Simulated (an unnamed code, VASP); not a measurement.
**One calculation of Ta2Bi2O, two programs**

```
Ta Bi O
1.0
    -2.05000    2.05000    5.90000
     2.05000   -2.05000    5.90000
     2.05000    2.05000   -5.90000
Ta Bi O
2 2 1
Direct
  0.50000 0.00000 0.50000
  0.00000 0.50000 0.50000
  0.83000 0.83000 0.00000
  0.17000 0.17000 0.00000
  0.50000 0.50000 0.00000
```

Alike in both runs: task relaxation of cell and atoms; functional PBE; k mesh 4 × 4 × 4; occupations gaussian, width 0.15 eV; no spin polarisation.

```csv
,VASP,unnamed code
version,VASP 6.6.1,unnamed code
potentials or method,"VASP PAW PBE potentials, release 64 (Ta_pv, Bi_d, O)","scalar-relativistic, plane waves, PAW"
plane-wave cutoff (eV),600,420
valence electrons in the cell,58,62
```

The unnamed code gave:

- gap on the k mesh at the Fermi level, each at its own relaxed structure (eV): none
- relaxed volume (Å³/atom): 25.46
- relaxed length of the cell vector where the two differ most in proportion (Å): 8.027

Q: Which values does VASP return?

A: gap on the k mesh at the Fermi level, each at its own relaxed structure (eV): none; relaxed volume (Å³/atom): 25.10; relaxed length of the cell vector where the two differ most in proportion (Å): 7.945.

A gap of «none» marks a metal or a gap that the smearing closes. VASP's potentials hold 58 valence electrons a cell and the unnamed code's 62, so a difference there can come from the potentials and not from the codes.

The k mesh is coarse, so the values compare programs but aren't converged. Neither program's run includes spin-orbit coupling. Noted on VASP's run: the volume moved by over 15 %.

Cost of the runs:

- unnamed code: 30 s of wall time on 1 thread of an Intel Xeon at 2.7 GHz, started by `dft run input.yaml --threads 1 --pin off --max-ram 2560MiB --backend cpu --events-out ev --progress --plain --runs-dir out`.

Each time is that of a single run on a shared host, so it is rough. The unnamed code's time covers its whole relaxation, of 9 steps. The unnamed code was a development build. These times show the scale of the cost.
